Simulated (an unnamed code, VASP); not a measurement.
**One calculation of Sc2GaAs3, two programs**

File INCAR:

```
SYSTEM = Sc2GaAs3
PREC = Accurate
ENCUT = 500
EDIFF = 1E-7
ISMEAR = 0
SIGMA = 0.1
LREAL = .False.
LASPH = .True.
NELM = 120
ALGO = Normal
ISIF = 3
LWAVE = .False.
LCHARG = .False.
GGA = PE
IBRION = 2
NSW = 90
EDIFFG = -0.04
GGA_COMPAT = .False.
NELMIN = 4
```

File KPOINTS:

```
Automatic mesh
0
Gamma
  6 6 4
  0 0 0
```

The input POSCAR:

```
Sc2GaAs3
1.0
    4.9824193676      0.0000000000      0.0000000000
   -2.4912096838      4.3149017447      0.0000000000
    0.0000000000      0.0000000000      7.3729441621
Sc Ga As
2 1 3
Direct
    0.6666666667      0.3333333333      0.5000000000
    0.3333333333      0.6666666667      0.5000000000
    0.0000000000      0.0000000000      0.0000000000
    0.3333333333      0.6666666667      0.1639534787
    0.3333333333      0.6666666667      0.8360465213
    0.6666666667      0.3333333333      0.0000000000
```

Input for the unnamed code:

```yaml
crystal:
  lattice:
    - [4.9824193676, 0.0, 0.0]
    - [-2.4912096838, 4.3149017447, 0.0]
    - [0.0, 0.0, 7.3729441621]
  atoms:
    - { symbol: Sc, position: [0.6666666667, 0.3333333333, 0.5] }
    - { symbol: Sc, position: [0.3333333333, 0.6666666667, 0.5] }
    - { symbol: Ga, position: [0.0, 0.0, 0.0] }
    - { symbol: As, position: [0.3333333333, 0.6666666667, 0.1639534787] }
    - { symbol: As, position: [0.3333333333, 0.6666666667, 0.8360465213] }
    - { symbol: As, position: [0.6666666667, 0.3333333333, 0.0] }
basis:
  ecutwfc: 420
kpoints:
  mp_grid: { grid: [6, 6, 4] }
hamiltonian:
  xc: pbe
scf:
  occupations: { method: gaussian, width: 0.1 }
  lower_state_search: "off"
output:
  forces: true
  stress: true
  eigenvalues: true
relax:
  adjacent_minimum: "off"
  f_tol: 0.04
  max_steps: 70
  cell: { stress_tol: 0.4 }
```

Alike in both runs: task relaxation of cell and atoms; functional PBE; k mesh 6 × 6 × 4; occupations gaussian, width 0.1 eV; no spin polarisation.

|  | VASP | unnamed code |
| --- | --- | --- |
| version | VASP 6.6.1 | unnamed code |
| potentials or method | VASP PAW PBE potentials, release 64 (Sc_sv, Ga_d, As) | scalar-relativistic, plane waves, PAW |
| plane-wave cutoff (eV) | 500 | 420 |
| valence electrons in the cell | 50 | 80 |

The unnamed code gave:

```
gap on the k mesh at the Fermi level, each at its own relaxed structure (eV)  : none
relaxed volume (Å³/atom)                                                      : 26.66
relaxed length of the cell vector where the two differ most in proportion (Å) : 7.268
```

Q: Which values does VASP return?

A: gap on the k mesh at the Fermi level, each at its own relaxed structure (eV): none; relaxed volume (Å³/atom): 26.69; relaxed length of the cell vector where the two differ most in proportion (Å): 7.284.

A gap of «none» marks a metal or a gap that the smearing closes. VASP's potentials hold 50 valence electrons a cell and the unnamed code's 80, so a difference there can come from the potentials and not from the codes.

Wall times: PBE cell relaxation in the unnamed code, 2.8 min on one thread of Intel Xeon at 2.5 GHz (Skylake/Cascade Lake). The hosts were shared, and the unnamed code was a development build.
